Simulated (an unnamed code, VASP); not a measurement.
## Zn: VASP beside the unnamed code

INCAR

```
SYSTEM = Zn
PREC = Accurate
ENCUT = 520
EDIFF = 1E-6
ISMEAR = -1
SIGMA = 0.1
LREAL = .False.
LASPH = .True.
NELM = 100
ALGO = Normal
ISIF = 2
LWAVE = .False.
LCHARG = .True.
LELF = .True.
LVHAR = .True.
NBANDS = 19
```

Contents of KPOINTS:

```
regular mesh
0
Gamma
  23 23 11
  0 0 0
```

POSCAR

```
Zn
1.0
    2.6048059734      0.0000000000      0.0000000000
   -1.3024029867      2.2558281449      0.0000000000
    0.0000000000      0.0000000000      4.7985163189
Zn
2
Direct
    0.3333333333      0.6666666667      0.2500000000
    0.6666666667      0.3333333333      0.7500000000
```

Input for the unnamed code:

```yaml
crystal:
  lattice:
    - [2.6048059677, 0.0, 0.0]
    - [-1.3024029839, 2.25582814, 0.0]
    - [0.0, 0.0, 4.7985163362]
  atoms:
    - { symbol: Zn, position: [0.3333333333, 0.6666666667, 0.25] }
    - { symbol: Zn, position: [0.6666666667, 0.3333333333, 0.75] }
hamiltonian:
  xc: lda
  pseudopotentials:
    kind: paw
    paw:
      Zn: "pseudopotentials/Zn.paw"
basis:
  ecutwfc: 420
  fft_grid_basis: typed
kpoints:
  mp_grid: { grid: [23, 23, 11], shift: [0, 0, 0] }
magnetization:
  spin_polarized: false
scf:
  occupations: { method: fermi_dirac, width: 0.1 }
output:
  stress: true
```

Alike in both runs: task single point; functional LDA; k mesh 23 × 23 × 11; occupations fermi-dirac, width 0.1 eV; no spin polarisation.

```csv
,VASP,unnamed code
version,VASP 6.6.1,unnamed code
potentials or method,"VASP PAW LDA potentials, release 64 (Zn), cutoff 520 eV","plane waves (420 eV) with PAW, scalar-relativistic"
valence electrons in the cell,24,24
```

VASP gave:

* pressure (GPa): -3.1
* traceless stress, the component that is largest in VASP (GPa): 0.72

Estimate the unnamed code's values.

pressure (GPa): -3.7; traceless stress, the component that is largest in VASP (GPa): 0.94.

LDA's correlation is that of Perdew and Zunger in VASP and of Perdew and Wang (1992) in the unnamed code.
